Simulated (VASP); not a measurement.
# SiSn2Ge3 (P-3m1) in VASP: further runs

Runs on SiSn2Ge3. Level: PBE. Tasks: single point, relaxation of cell and atoms.

Program: VASP 6.6.1. These are calculated values, not measurements. Logs are shortened: lines on timing, memory, paths and dates and some standing lists are left out, and cuts for length are marked.

## 1. The cell of the first run

It takes space group P-3m1 (No. 164, trigonal). The conventional cell has a = 4.730 Å, b = 4.730 Å, c = 7.590 Å, α = 90.00°, β = 90.00°, γ = 120.00°. Si (site symmetry -3m) has 6 Sn at 3.35 Å and 8 Ge at 3.79 to 3.83 Å within 4.4 Å. Within 3.7 Å of Sn (site symmetry 3m) lie 7 Ge at 2.83 to 3.30 Å and 3 Si at 3.35 Å. Ge (site symmetry 3m) has 4 Sn at 2.83 to 2.96 Å and 6 Ge at 2.95 to 3.52 Å and 3 Si at 3.83 Å within 3.9 Å. Ge (site symmetry -3m) has 6 Ge at 2.95 Å and 6 Sn at 3.30 Å and 2 Si at 3.79 Å within 3.9 Å.

The cell was generated, and may not be a known phase.

## 2. Single point, PBE

INCAR

```
ALGO = Normal
EDIFF = 1E-7
ENCUT = 520
GGA = PE
ISIF = 2
ISMEAR = 0
LASPH = True
LCHARG = False
LREAL = False
LWAVE = False
NBANDS = 46
NELM = 80
PREC = Accurate
SIGMA = 0.1
```

KPOINTS

```
k-points
0
Gamma
  6 6 2
```

POSCAR

```
SiSn2Ge3
1.0
    4.7300338800      0.0000000000      0.0000000000
   -2.3650169400      4.0963295000      0.0000000000
    0.0000000000      0.0000000000      7.5896836200
Si Sn Ge
1 2 3
Direct
    0.0000000000      0.0000000000      0.0000000000
    0.3333333300      0.6666666700      0.2557500000
    0.6666666700      0.3333333300      0.7442500000
    0.3333333300      0.6666666700      0.6460000300
    0.6666666700      0.3333333300      0.3539999700
    0.0000000000      0.0000000000      0.5000000000
```

Potentials or basis: VASP PAW PBE potentials, release 64 (Si, Sn_d, Ge_d).

Launch:

```console
$ cat potpaw_PBE.64/Si/POTCAR potpaw_PBE.64/Sn_d/POTCAR potpaw_PBE.64/Ge_d/POTCAR > POTCAR
$ mpirun -np 1 vasp_std > vasp.out
```

OUTCAR:

```text
EDIFF = 1E-7
   ENCUT = 520
   GGA = PE
   ISIF = 2
   ISMEAR = 0
   LASPH = True
   LREAL = False
   NELM = 80
   PREC = Accurate

 ion  position               nearest neighbor table
   1  0.000  0.000  0.000-   2 3.35   3 3.35   2 3.35   3 3.35   3 3.35   2 3.35
   2  0.333  0.667  0.256-   5 2.83   5 2.83   5 2.83   4 2.96   6 3.30   6 3.30   6 3.30   1 3.35
                             1 3.35   1 3.35
   3  0.667  0.333  0.744-   4 2.83   4 2.83   4 2.83   5 2.96   6 3.30   6 3.30   6 3.30   1 3.35
                             1 3.35   1 3.35
   4  0.333  0.667  0.646-   3 2.83   3 2.83   3 2.83   2 2.96
   5  0.667  0.333  0.354-   2 2.83   2 2.83   2 2.83   3 2.96
   6  0.000  0.000  0.500-   2 3.30   3 3.30   2 3.30   3 3.30   3 3.30   2 3.30

  LATTYP: Found a hexagonal cell.
 ALAT       =     4.7300338800
 C/A-ratio  =     1.6045727816

  Lattice vectors:

 A1 = (   4.7300338800,   0.0000000000,   0.0000000000)
 A2 = (  -2.3650169400,   4.0963295000,   0.0000000000)
 A3 = (   0.0000000000,   0.0000000000,   7.5896836200)

Analysis of symmetry for initial positions (statically):
=====================================================================
 Subroutine PRICEL returns:
 Original cell was already a primitive cell.

 Routine SETGRP: Setting up the symmetry group for a
 hexagonal supercell.

 Subroutine GETGRP returns: Found 12 space group operations
 (whereof 12 operations were pure point group operations)
 out of a pool of 24 trial point group operations.

The static configuration has the point symmetry D_3d.

Analysis of symmetry for dynamics (positions and initial velocities):
=====================================================================
 Subroutine PRICEL returns:
 Original cell was already a primitive cell.

 Routine SETGRP: Setting up the symmetry group for a
 hexagonal supercell.

 Subroutine GETGRP returns: Found 12 space group operations
 (whereof 12 operations were pure point group operations)
 out of a pool of 24 trial point group operations.

The dynamic configuration has the point symmetry D_3d.

 Subroutine INISYM returns: Found 12 space group operations
 (whereof 12 operations are pure point group operations),
 and found     1 'primitive' translations

----------------------------------------------------------------------------------------

                                     Primitive cell

  volume of cell :     147.0560

  direct lattice vectors                    reciprocal lattice vectors
     4.730033880  0.000000000  0.000000000     0.211414976  0.122060493  0.000000000
    -2.365016940  4.096329500  0.000000000     0.000000000  0.244120987  0.000000000
     0.000000000  0.000000000  7.589683620     0.000000000  0.000000000  0.131757798

  length of vectors
     4.730033880  4.730033879  7.589683620     0.244120987  0.244120987  0.131757798

  position of ions in fractional coordinates (direct lattice)
     0.000000000  0.000000000  0.000000000
     0.333333330  0.666666670  0.255750000
     0.666666670  0.333333330  0.744250000
     0.333333330  0.666666670  0.646000030
     0.666666670  0.333333330  0.353999970
     0.000000000  0.000000000  0.500000000

  ion indices of the primitive-cell ions
   primitive index   ion index
                 1           1
                 2           2
                 3           3
                 4           4
                 5           5
                 6           6

----------------------------------------------------------------------------------------

 KPOINTS: k-points

Automatic generation of k-mesh.
 Grid dimensions read from file:
 generate k-points for:    6    6    2

 Generating k-lattice:

  Cartesian coordinates                     Fractional coordinates (reciprocal lattice)
     0.035235829  0.020343416  0.000000000     0.166666667  0.000000000  0.000000000
     0.000000000  0.040686831  0.000000000     0.000000000  0.166666667  0.000000000
     0.000000000  0.000000000  0.065878899     0.000000000  0.000000000  0.500000000

  Length of vectors
[... 51 lines left out ...]

 E-fermi :   5.9352     XC(G=0): -10.0499

 val. band max:        5.9059012055   @ k =   0.0000   0.0000   0.5000
 cond. band min:       5.9942927204   @ k =   0.3333   0.1667   0.5000
 fundamental gap:      0.0883915149
 Fermi energy:         5.9351933386

 k-point     1 :       0.0000    0.0000    0.0000
  band No.  band energies     occupation
      1     -18.8511      2.00000
      2     -18.8511      2.00000
      3     -18.8313      2.00000
      4     -18.8313      2.00000
      5     -18.8239      2.00000
      6     -18.7939      2.00000
[... 38 lines left out ...]
     45       7.9886      0.00000
     46       9.0579      0.00000

 k-point     2 :       0.1667    0.0000    0.0000
  band No.  band energies     occupation
      1     -18.8516      2.00000
      2     -18.8491      2.00000
      3     -18.8302      2.00000
      4     -18.8291      2.00000
      5     -18.8275      2.00000
      6     -18.7915      2.00000
[... 38 lines left out ...]
     45       9.5709      0.00000
     46      10.1098      0.00000

 k-point     3 :       0.3333    0.0000    0.0000
  band No.  band energies     occupation
      1     -18.8529      2.00000
      2     -18.8447      2.00000
      3     -18.8338      2.00000
      4     -18.8269      2.00000
      5     -18.8235      2.00000
      6     -18.7885      2.00000
[... 38 lines left out ...]
     45      10.5415      0.00000
     46      10.9674      0.00000

 k-point     4 :       0.5000    0.0000    0.0000
  band No.  band energies     occupation
      1     -18.8537      2.00000
      2     -18.8427      2.00000
      3     -18.8355      2.00000
      4     -18.8251      2.00000
      5     -18.8200      2.00000
      6     -18.7891      2.00000
[... 430 lines left out ...]
     45       9.8376      0.00000
     46      10.7569      0.00000

 k-point    13 :       0.3333    0.1667    0.5000
  band No.  band energies     occupation
      1     -18.8512      2.00000
      2     -18.8434      2.00000
      3     -18.8360      2.00000
      4     -18.8262      2.00000
      5     -18.8220      2.00000
      6     -18.7878      2.00000
[... 38 lines left out ...]
     45      10.8851      0.00000
     46      11.3936      0.00000

 k-point    14 :       0.3333    0.3333    0.5000
  band No.  band energies     occupation
      1     -18.8459      2.00000
      2     -18.8459      2.00000
      3     -18.8380      2.00000
      4     -18.8241      2.00000
      5     -18.8241      2.00000
      6     -18.7848      2.00000
[... 38 lines left out ...]
     45      11.4276      0.00000
     46      12.2562      0.00000

------------------------ aborting loop because EDIFF is reached ----------------------------------------

  FORCE on cell =-STRESS in cart. coord.  units (eV):
  Direction    XX          YY          ZZ          XY          YZ          ZX
  --------------------------------------------------------------------------------------
  -------------------------------------------------------------------------------------
  Total        0.8166068      0.8166068     -3.0574431     -0.0000000      0.0000000      0.0000000
  in kB        8.8969419      8.8969419    -33.3108837     -0.0000000      0.0000000      0.0000000
  external PRESSURE =      -5.1723333 kB  Pullay stress =       0.0000000 kB

 VOLUME and BASIS-vectors are now :
 -----------------------------------------------------------------------------
  energy-cutoff  :      520.00
  volume of cell :      147.06
      direct lattice vectors                 reciprocal lattice vectors
     4.730033880  0.000000000  0.000000000     0.211414976  0.122060493  0.000000000
    -2.365016940  4.096329500  0.000000000     0.000000000  0.244120987  0.000000000
     0.000000000  0.000000000  7.589683620     0.000000000  0.000000000  0.131757798

 POSITION                                       TOTAL-FORCE (eV/Angst)
 -----------------------------------------------------------------------------------
      0.00000      0.00000      0.00000         0.000000      0.000000     -0.000000
     -0.00000      2.73089      1.94106        -0.000000     -0.000000     -1.307221
      2.36502      1.36544      5.64862         0.000000      0.000000      1.307221
     -0.00000      2.73089      4.90294        -0.000000     -0.000000     -0.077624
      2.36502      1.36544      2.68675         0.000000      0.000000      0.077624
      0.00000      0.00000      3.79484         0.000000      0.000000     -0.000000
 -----------------------------------------------------------------------------------
    total drift:                                0.000000      0.000000     -0.000000

  FREE ENERGIE OF THE ION-ELECTRON SYSTEM (eV)
  ---------------------------------------------------
  free  energy   TOTEN  =       -23.3929743495 eV

  energy  without entropy=      -23.3775254611  energy(sigma->0) =      -23.38524991
```

It took 43 s on 1 thread of Intel Xeon 6975P-C (Granite Rapids), shared host; peak memory 0.29 GiB.

Results:

```yaml
Free_energy: -23.3930 eV
Pressure: -0.5 GPa
Largest_force: 1.307 eV/Å
Band_gap_on_the_k_mesh: zero (bands 37 and 38 overlap by 1.09 eV)
```

Forces in eV/Å, atoms in the order of the input:
```
Si   0.000  0.000  0.000
Sn   0.000  0.000 -1.307
Sn   0.000  0.000  1.307
Ge   0.000  0.000 -0.078
Ge   0.000  0.000  0.078
Ge   0.000  0.000  0.000
```

Caveat: the k points lie up to 0.41 Å⁻¹ apart, too coarse for converged energies and pressures of a metal; spin-orbit coupling is left out, which moves the levels of the heavy elements; forces of over 1 eV/Å act on the atoms, so gaps and moduli don't describe the material at rest.

## 3. Relaxation of cell and atoms, PBE

INCAR

```
SYSTEM = SiSn2Ge3
  PREC = Accurate
  ENCUT = 600
  EDIFF = 1E-6
  ISMEAR = 0
  SIGMA = 0.1
  LREAL = .FALSE.
  LASPH = .TRUE.
  NELM = 60
  ALGO = Normal
  ISIF = 3
  LWAVE = .FALSE.
  LCHARG = .FALSE.
  GGA = PE
  IBRION = 2
  NSW = 90
  EDIFFG = -0.04
```

KPOINTS

```
Automatic mesh
0
G
  6 6 2
  0 0 0
```

POSCAR is that of step 2.

Potentials or basis: VASP PAW PBE potentials, release 64 (Si, Sn_d, Ge_d).

Launch:

```console
$ cat potpaw_PBE.64/Si/POTCAR potpaw_PBE.64/Sn_d/POTCAR potpaw_PBE.64/Ge_d/POTCAR > POTCAR
$ mpirun -np 1 vasp_std > vasp.out
```

Wall time 8.1 min (1 thread of Intel Xeon 6975P-C (Granite Rapids), shared host); peak memory 0.38 GiB.

Results (log left out):

| Item | Value |
| --- | --- |
| Free energy | -24.6406 eV |
| Relaxed volume | 21.70 Å³/atom |
| Relaxed cell | a = 4.818 Å, b = 4.818 Å, c = 6.477 Å, α = 90.00°, β = 90.00°, γ = 120.00° |
| Space group after relaxing (to 0.1 Å) | P-3m1 (No. 164) |
| Energy gained by relaxing | 207.9 meV/atom |
| Ionic steps | 13 |
| Pressure after relaxing | 0.0 GPa |
| Largest force after relaxing | 0.027 eV/Å |
| Band gap on the k mesh | zero (bands 37 and 38 overlap by 1.82 eV) |

Forces on the atoms (eV/Å):
```
Si   0.000  0.000  0.000
Sn   0.000  0.000 -0.006
Sn   0.000  0.000  0.006
Ge   0.000  0.000 -0.027
Ge   0.000  0.000  0.027
Ge   0.000  0.000  0.000
```

Stress tensor (GPa, compression positive):
```
 0.03  0.00  0.00
 0.00  0.03  0.00
 0.00  0.00 -0.20
```

Step by step:
```
step  energy change (eV)  largest force (eV/Å)  pressure (GPa)  volume (Å³)
   1              0.0000                1.3070           -0.54       147.06
   2             -0.2457                1.2290           -0.87       145.27
   3             -0.8399                0.9580           -1.49       139.40
   4             -0.7416                0.5057            2.76       125.35
   5             -0.9932                0.8164           -0.32       132.71
   6             -1.2212                0.1624            0.23       129.10
   7             -1.2281                0.1362            0.41       128.50
   8             -1.2287                0.1475            0.46       128.26
   9             -1.2346                0.1469           -0.63       130.74
  10             -1.2350                0.1480           -0.37       130.19
  11             -1.2415                0.1116           -0.04       129.71
  12             -1.2434                0.0811            0.21       129.32
  13             -1.2475                0.0269           -0.04       130.22
```

Final structure:
```
Si Sn Ge
1.0
     4.81811    0.00000    0.00000
    -2.40906    4.17261    0.00000
     0.00000    0.00000    6.47708
Si Sn Ge
1 2 3
Direct
  0.00000 0.00000 0.00000
  0.33333 0.66667 0.16813
  0.66667 0.33333 0.83187
  0.33333 0.66667 0.63469
  0.66667 0.33333 0.36531
  0.00000 0.00000 0.50000
```

Levels at points of the mesh, in eV from the Fermi level:
```csv
k point,band 35,band 36,band 37,band 38,band 39,band 40
"(0.00, 0.00, 0.00)",-2.18,-0.71,-0.71,-0.44,-0.28,0.18
"(0.50, 0.00, 0.00)",-1.59,-1.46,-0.65,1.92,2.02,2.95
"(0.00, 0.00, 0.50)",-1.89,-1.75,-1.46,-1.42,-1.42,-1.12
"(0.50, 0.00, 0.50)",-1.57,-1.26,-0.65,2.00,2.20,2.28
```

Caveat: the k points lie up to 0.49 Å⁻¹ apart in the final cell, too coarse for converged energies and pressures of a metal; spin-orbit coupling is left out, which moves the levels of the heavy elements.

## 4. Relaxation of cell and atoms, PBE

This run uses another cell than the first one, of 21.66 Å³/atom.

INCAR

```
SYSTEM = SiSn2Ge3
  ALGO = Normal
  EDIFF = 1E-6
  EDIFFG = -0.04
  ENCUT = 600
  GGA = PE
  IBRION = 2
  ISIF = 3
  ISMEAR = 0
  LASPH = .True.
  LCHARG = .False.
  LREAL = .False.
  LWAVE = .False.
  NELM = 80
  NSW = 90
  PREC = Accurate
  SIGMA = 0.1
```

KPOINTS

```
k-points
0
Gamma
  6 6 4
  0 0 0
```

POSCAR

```
SiSn2Ge3
1.0
    4.8101369918      0.0000000000      0.0000000000
   -2.4050684959      4.1657008306      0.0000000000
    0.0000000000      0.0000000000      6.4867635055
Si Sn Ge
1 2 3
Direct
    0.0000000000      0.0000000000      0.0000000000
    0.3333333333      0.6666666667      0.1676545064
    0.6666666667      0.3333333333      0.8323454936
    0.3333333333      0.6666666667      0.6300831094
    0.6666666667      0.3333333333      0.3699168906
    0.0000000000      0.0000000000      0.5000000000
```

Launch:

```console
$ cat potpaw_PBE.64/Si/POTCAR potpaw_PBE.64/Sn_d/POTCAR potpaw_PBE.64/Ge_d/POTCAR > POTCAR
$ mpirun -np 1 vasp_std > vasp.out
```

Run time: 27 min. Hardware: 1 thread of Intel Xeon 6975P-C (Granite Rapids), shared host; peak memory 0.38 GiB.

Results (log left out):

```
Free energy                           : -24.8246 eV
Relaxed volume                        : 21.82 Å³/atom
Relaxed cell                          : a = 5.073 Å, b = 5.073 Å, c = 5.876 Å, α = 90.00°, β = 90.00°, γ = 120.00°
Space group after relaxing (to 0.1 Å) : P-3m1 (No. 164)
Energy gained by relaxing             : 57.0 meV/atom
Ionic steps                           : 30
Pressure after relaxing               : 0.2 GPa
Largest force after relaxing          : 0.028 eV/Å
Band gap on the k mesh                : zero (bands 37 and 38 overlap by 2.87 eV)
```

Forces on the atoms (eV/Å):
```
Si   0.000  0.000  0.000
Sn   0.000  0.000  0.028
Sn   0.000  0.000 -0.028
Ge   0.000  0.000 -0.010
Ge   0.000  0.000  0.010
Ge   0.000  0.000  0.000
```

Stress tensor (GPa, compression positive):
```
0.25 0.00 0.00
0.00 0.25 0.00
0.00 0.00 0.14
```

The path:
```tsv
step	energy change (eV)	largest force (eV/Å)	pressure (GPa)	volume (Å³)
1	0.0000	0.1660	0.43	129.98
2	-0.0603	0.1288	-0.22	131.05
3	-0.1011	0.5120	-1.94	133.92
4	-0.1053	0.3734	-1.49	132.98
5	-0.1456	0.4507	-0.47	130.24
6	-0.1497	0.4997	-0.04	129.22
7	-0.1749	0.3659	0.25	128.30
8	-0.1953	0.1374	0.93	126.57
9	-0.2053	0.1787	-0.24	129.07
10	-0.2053	0.1784	-0.18	129.03
11	-0.2110	0.1940	-0.24	129.13
12	-0.2273	0.2113	-0.25	129.44
13	-0.2453	0.1776	-0.44	130.03
14	-0.2490	0.2725	-0.38	131.14
15	-0.2514	0.2165	-0.40	130.53
16	-0.2528	0.2134	-0.45	130.54
17	-0.2570	0.2097	-0.39	130.55
18	-0.2649	0.1971	-0.34	130.58
19	-0.2788	0.1673	-0.26	130.65
20	-0.2995	0.1312	-0.13	130.77
21	-0.3255	0.1100	0.14	131.01
22	-0.3269	0.1095	0.16	131.13
23	-0.3273	0.1087	0.12	131.09
24	-0.3348	0.0337	0.07	131.18
25	-0.3391	0.0742	-0.02	131.30
26	-0.3391	0.0821	-0.04	131.31
27	-0.3397	0.0714	0.00	131.26
28	-0.3411	0.0490	0.09	131.12
29	-0.3415	0.0173	0.29	130.82
30	-0.3417	0.0284	0.21	130.94
```

Final structure:
```
Si Sn Ge
1.0
     5.07256    0.00000    0.00000
    -2.53628    4.39296    0.00000
     0.00000    0.00000    5.87611
Si Sn Ge
1 2 3
Direct
  0.00000 0.00000 0.00000
  0.33333 0.66667 0.08123
  0.66667 0.33333 0.91877
  0.33333 0.66667 0.55389
  0.66667 0.33333 0.44611
  0.00000 0.00000 0.50000
```

Levels at points of the mesh, in eV from the Fermi level:
```tsv
k point	band 33	band 34	band 35	band 36	band 37	band 38	band 39	band 40	band 41	band 42
(0.00, 0.00, 0.00)	-2.87	-2.87	-2.60	-1.59	-0.58	-0.55	-0.53	-0.53	-0.06	-0.06
(0.50, 0.00, 0.00)	-3.77	-3.05	-2.26	-1.47	1.01	1.02	1.99	2.83	2.89	3.53
(0.00, 0.00, 0.50)	-2.10	-2.00	-2.00	-1.85	-1.85	-1.72	-1.72	-1.47	-0.99	3.69
(0.50, 0.00, 0.50)	-3.93	-0.21	0.13	0.26	0.74	1.78	1.81	2.64	2.84	3.02
```

Caveat: spin-orbit coupling is left out, which moves the levels of the heavy elements.

## 5. The runs side by side

| task | cell | k mesh | cutoff (eV) | gap on the mesh (eV) | pressure (GPa) | relaxed volume (Å³/atom) | largest force (eV/Å) |
| --- | --- | --- | --- | --- | --- | --- | --- |
| single point | a = 4.730, b = 4.730, c = 7.590 Å, angles 90.0, 90.0, 120.0°, 6 atoms, atomic positions A | 6 × 6 × 2 | 520 | none | -0.5 | - | 1.31 |
| relaxation of cell and atoms | relaxed from a = 4.730, b = 4.730, c = 7.590 Å, angles 90.0, 90.0, 120.0°, 6 atoms, atomic positions A | 6 × 6 × 2 | 600 | none | 0.0 | 21.70 | 0.03 |
| relaxation of cell and atoms | relaxed from a = 4.810, b = 4.810, c = 6.487 Å, angles 90.0, 90.0, 120.0°, 6 atoms, atomic positions B | 6 × 6 × 4 | 600 | none | 0.2 | 21.82 | 0.03 |

Alike in all rows: level PBE; potentials or basis VASP PAW PBE potentials, release 64 (Si, Sn_d, Ge_d); no spin polarisation; smearing gaussian 0.1 eV.

Caveats: some runs use coarse meshes; spin-orbit coupling is left out, which moves the levels of the heavy elements; forces of over 1 eV/Å act on the atoms, so gaps and moduli don't describe the material at rest (at least some runs).

Total energies depend on the potentials used, so only differences within one code and one set of settings carry meaning.

The gap in the log of VASP goes by the Fermi energy; the results here count the filled bands.